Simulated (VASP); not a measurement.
# MgRh (R3m) in VASP: further runs

The runs below take MgRh through single point, with LDA.

Everything below comes from runs of VASP 6.6.1. Logs are shortened: lines on timing, memory, paths and dates and some standing lists are left out, and cuts for length are marked.

## Step 1: The cell of the first run

It takes space group R3m (No. 160, trigonal). The conventional cell has a = 4.383 Å, b = 4.383 Å, c = 5.368 Å, α = 90.00°, β = 90.00°, γ = 120.00°. Within 2.9 Å of Mg (site symmetry 3m) lie 7 Rh at 2.20 to 2.88 Å. Rh (site symmetry 3m) has 7 Mg at 2.20 to 2.88 Å within 2.9 Å.

## Step 2: Single point, LDA (shortest bond scaled by 0.82)

Contents of INCAR:

```
SYSTEM = MgRh
  PREC = Accurate
  ENCUT = 520
  EDIFF = 1E-6
  ISMEAR = -1
  SIGMA = 0.05
  LREAL = .FALSE.
  LASPH = .TRUE.
  NELM = 60
  ALGO = Normal
  ISIF = 2
  LWAVE = .FALSE.
  LCHARG = .TRUE.
  LELF = .TRUE.
  LVHAR = .TRUE.
  NBANDS = 16
```

Contents of KPOINTS:

```
Automatic mesh
0
G
  10 10 10
  0 0 0
```

Contents of POSCAR:

```
MgRh
1.0
    3.0992000000      0.0000000000      0.0000000000
    0.0000000000      3.0992000000      0.0000000000
    0.0000000000      0.0000000000      3.0992000000
Mg Rh
1 1
Direct
   -0.0450000000     -0.0450000000     -0.0450000000
    0.5450000000      0.5450000000      0.5450000000
```

Potentials or basis: VASP PAW LDA potentials, release 64 (Mg, Rh_pv).

Command:

```
$ cat potpaw_LDA.64/Mg/POTCAR potpaw_LDA.64/Rh_pv/POTCAR > POTCAR
$ mpirun -np 1 vasp_std > vasp.out
```

OUTCAR:

```text
SYSTEM = MgRh
   PREC = Accurate
   ENCUT = 520
   EDIFF = 1E-6
   ISMEAR = -1
   LREAL = .FALSE.
   LASPH = .TRUE.
   NELM = 60
   ISIF = 2

 ion  position               nearest neighbor table
   1  0.955  0.955  0.955-   2 2.20   2 2.56   2 2.56   2 2.56   2 2.88   2 2.88   2 2.88   2 3.17

   2  0.545  0.545  0.545-   1 2.20   1 2.56   1 2.56   1 2.56   1 2.88   1 2.88   1 2.88   1 3.17

  LATTYP: Found a simple cubic cell.
 ALAT       =     3.0992000000

  Lattice vectors:

 A1 = (   3.0992000000,   0.0000000000,   0.0000000000)
 A2 = (   0.0000000000,   3.0992000000,   0.0000000000)
 A3 = (   0.0000000000,   0.0000000000,   3.0992000000)

Analysis of symmetry for initial positions (statically):
=====================================================================
 Subroutine PRICEL returns:
 Original cell was already a primitive cell.

 Routine SETGRP: Setting up the symmetry group for a
 simple cubic supercell.

 Subroutine GETGRP returns: Found  6 space group operations
 (whereof  6 operations were pure point group operations)
 out of a pool of 48 trial point group operations.

The static configuration has the point symmetry C_3v.

Analysis of symmetry for dynamics (positions and initial velocities):
=====================================================================
 Subroutine PRICEL returns:
 Original cell was already a primitive cell.

 Routine SETGRP: Setting up the symmetry group for a
 simple cubic supercell.

 Subroutine GETGRP returns: Found  6 space group operations
 (whereof  6 operations were pure point group operations)
 out of a pool of 48 trial point group operations.

The dynamic configuration has the point symmetry C_3v.

 Subroutine INISYM returns: Found  6 space group operations
 (whereof  6 operations are pure point group operations),
 and found     1 'primitive' translations

----------------------------------------------------------------------------------------

                                     Primitive cell

  volume of cell :      29.7679

  direct lattice vectors                    reciprocal lattice vectors
     3.099200000  0.000000000  0.000000000     0.322663913  0.000000000  0.000000000
     0.000000000  3.099200000  0.000000000     0.000000000  0.322663913  0.000000000
     0.000000000  0.000000000  3.099200000     0.000000000  0.000000000  0.322663913

[... 73 lines left out ...]
 SYSTEM =  MgRh
   PREC   = accura    normal or accurate (medium, high low for compatibility)
   ISTART =      0    job   : 0-new  1-cont  2-samecut
   ICHARG =      2    charge: 1-file 2-atom 10-const
   ISPIN  =      1    spin polarized calculation?
   LNONCOLLINEAR =      F non collinear calculations
   LSORBIT =      F    spin-orbit coupling
   LASPH  =      T    aspherical Exc in radial PAW
   ENCUT  =  520.0 eV  38.22 Ry    6.18 a.u.   5.76  5.76  5.76*2*pi/ulx,y,z
   NELM   =     60;   NELMIN=  2; NELMDL= -5     # of ELM steps
   EDIFF  = 0.1E-05   stopping-criterion for ELM
   LREAL  =      F    real-space projection
   EDIFFG = 0.1E-04   stopping-criterion for IOM
   NSW    =      0    number of steps for IOM
   IBRION =     -1    ionic relax: 0-MD 1-quasi-New 2-CG
   NFREE  =      0    steps in history (QN), initial steepest desc. (CG)
   ISIF   =      2    stress and relaxation
   ISYM   =      2    0-nonsym 1-usesym 2-fastsym
   POTIM  = 0.5000    time-step for ionic-motion
   TEBEG  =    0.0;   TEEND  =   0.0 temperature during run
   PSTRESS=    0.0 pullay stress
   NELECT =      17.0000    total number of electrons
   NUPDOWN=      -1.0000    fix difference up-down
   EMIN   =  10.00;   EMAX   =-10.00  energy-range for DOS
   EFERMI =   0.00;   METHOD = LEGACY
   ISMEAR =    -1;   SIGMA  =   0.05  broadening in eV -4-tet -1-fermi 0-gaus
   EFERMI_NEDOS =   21; number of points for ismear=-14 and -15
   IALGO  =     38    algorithm
   IMIX   =      4    mixing-type and parameters
     AMIX     =   0.40;   BMIX     =  1.00
     AMIX_MAG =   1.60;   BMIX_MAG =  1.00
  volume/ion in A,a.u.               =      14.88       100.44
  Fermi-wavevector in a.u.,A,eV,Ry     =   1.358235  2.566692 25.100054  1.844802
  Thomas-Fermi vector in A             =   2.485085
   LORBIT       =      0    0 simple, 1 ext, 2 COOP (PROOUT), +10 PAW based schemes
   GGA     = CA    functional components
   LHFCALC =     F    Hartree Fock is set to
   AEXX    =    0.0000 exact exchange contribution
   IVDW    =     0    specifies the selected vdW correction
   LEPSILON=     F    determine dielectric tensor
   LRPA    =     F    only Hartree local field effects (RPA)
 non-spin polarized calculation
  energy-cutoff  :      520.00
  volume of cell :       29.77
 maximum number of plane-waves:       840
   NGX = 11   NGY = 11   NGZ = 11

 number of electron      17.0000005 magnetization

 Free energy of the ion-electron system (eV)
  ---------------------------------------------------
  ext. energy  EPLUGINS =         0.00000000
  ---------------------------------------------------
  free energy    TOTEN  =       -10.71365863 eV

  energy without entropy =      -10.70325428  energy(sigma->0) =      -10.70845645

 E-fermi :   6.4621     XC(G=0): -11.9274

 val. band max:        6.4538119360   @ k =   0.5000   0.2000   0.1000
 cond. band min:       6.4838636691   @ k =   0.4000   0.4000   0.4000
 fundamental gap:      0.0300517331
 Fermi energy:         6.4621161390

 k-point     1 :       0.0000    0.0000    0.0000
  band No.  band energies     occupation
      1     -38.5201      2.00000
      2     -38.4378      2.00000
      3     -38.4378      2.00000
      4      -0.4231      2.00000
      5       3.4525      2.00000
      6       3.4525      2.00000
[... 433 lines left out ...]
      3     -38.4415      2.00000
      4       2.2259      2.00000
      5       3.6841      2.00000
      6       4.8275      2.00000
[... 8 lines left out ...]
     15      22.7347      0.00000
     16      23.5253      0.00000

 [... further k-points ...]
[... 5 lines left out ...]
  --------------------------------------------------------------------------------------
  -------------------------------------------------------------------------------------
  Total        0.7963255      0.7963255      0.7963255      1.5839029      1.5839029      1.5839029
  in kB       42.8600252     42.8600252     42.8600252     85.2492006     85.2492006     85.2492006
  external PRESSURE =      42.8600252 kB  Pullay stress =       0.0000000 kB

 VOLUME and BASIS-vectors are now :
 -----------------------------------------------------------------------------
  energy-cutoff  :      520.00
  volume of cell :       29.77
      direct lattice vectors                 reciprocal lattice vectors
     3.099200000  0.000000000  0.000000000     0.322663913  0.000000000  0.000000000
     0.000000000  3.099200000  0.000000000     0.000000000  0.322663913  0.000000000
     0.000000000  0.000000000  3.099200000     0.000000000  0.000000000  0.322663913

 POSITION                                       TOTAL-FORCE (eV/Angst)
 -----------------------------------------------------------------------------------
      2.95974      2.95974      2.95974         2.209851      2.209851      2.209851
      1.68906      1.68906      1.68906        -2.209851     -2.209851     -2.209851
 -----------------------------------------------------------------------------------
    total drift:                               -0.000939     -0.000939     -0.000937

  FREE ENERGIE OF THE ION-ELECTRON SYSTEM (eV)
  ---------------------------------------------------
  free  energy   TOTEN  =       -10.7136586288 eV

  energy  without entropy=      -10.7032542770  energy(sigma->0) =      -10.70845645
```

It took 56 s on 1 thread of AMD EPYC 7R43 (Zen 3), shared host; peak memory 0.13 GiB.

Results:

```
Free energy   : -10.7137 eV
Pressure      : 4.3 GPa
Largest force : 3.828 eV/Å
```

Forces on the atoms (eV/Å):
```
Mg   2.210  2.210  2.210
Rh  -2.210 -2.210 -2.210
```

Caveat: the cell differs from its parent crystal (shortest bond scaled by 0.82); forces of over 1 eV/Å act on the atoms, so gaps and moduli don't describe the material at rest.

(Continued in part 2 of 3.)
